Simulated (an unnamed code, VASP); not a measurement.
CoSi: VASP beside the unnamed code

```
CELL_PARAMETERS angstrom
0.00000 2.80708 2.80708
2.80708 0.00000 2.80708
2.80708 2.80708 0.00000
ATOMIC_POSITIONS crystal
Co 0.50000 0.50000 0.50000
Co 0.75000 0.75000 0.75000
Si 0.00000 0.00000 0.00000
Si 0.25000 0.25000 0.25000
```

Alike in both runs: functional r2SCAN; k mesh 14 × 14 × 14; occupations gaussian, width 0.1 eV; collinear spin.

The unnamed code relaxed the structure, and its values are those at the end. VASP's run is a single point on that final structure, the one shown.

|  | VASP | unnamed code |
| --- | --- | --- |
| version | VASP 6.6.1 | unnamed code |
| potentials or method | VASP PAW PBE potentials, release 64 (Co, Si) | scalar-relativistic, plane waves, PAW |
| plane-wave cutoff (eV) | 520 | 500 |
| valence electrons in the cell | 26 | 42 |

VASP gave:

```
gap on the k mesh at the Fermi level (eV)                     : none
pressure (GPa)                                                : -3.1
net moment per atom (μB)                                      : 0.00
size of the moment on the site where the two differ most (μB) : 0.00
```

Problem. Estimate the unnamed code's values.

Solution. gap on the k mesh at the Fermi level (eV): none; pressure (GPa): 0.0; net moment per atom (μB): 0.39; size of the moment on the site where the two differ most (μB): 0.87.

The net moments are unlike, so the other rows may belong to different states. VASP's potentials were made for PBE, not for r2SCAN. Site moments also hang on the region over which each program counts them. A gap of «none» marks a metal or a gap that the smearing closes. VASP's potentials hold 26 valence electrons a cell and the unnamed code's 42, so a difference there can come from the potentials and not from the codes.

Run times:

- unnamed code: 191 s of wall time on 1 thread of an Intel Xeon Platinum 8259CL (Skylake/Cascade Lake), started by `dft run input.yaml --threads 1 --pin off --max-ram 3072MiB --backend cpu --events-out ev --progress --plain --runs-dir out`.

Each time is that of a single run on a shared host, so it is rough. The unnamed code's time covers its whole relaxation, of 4 steps. The unnamed code was a development build.
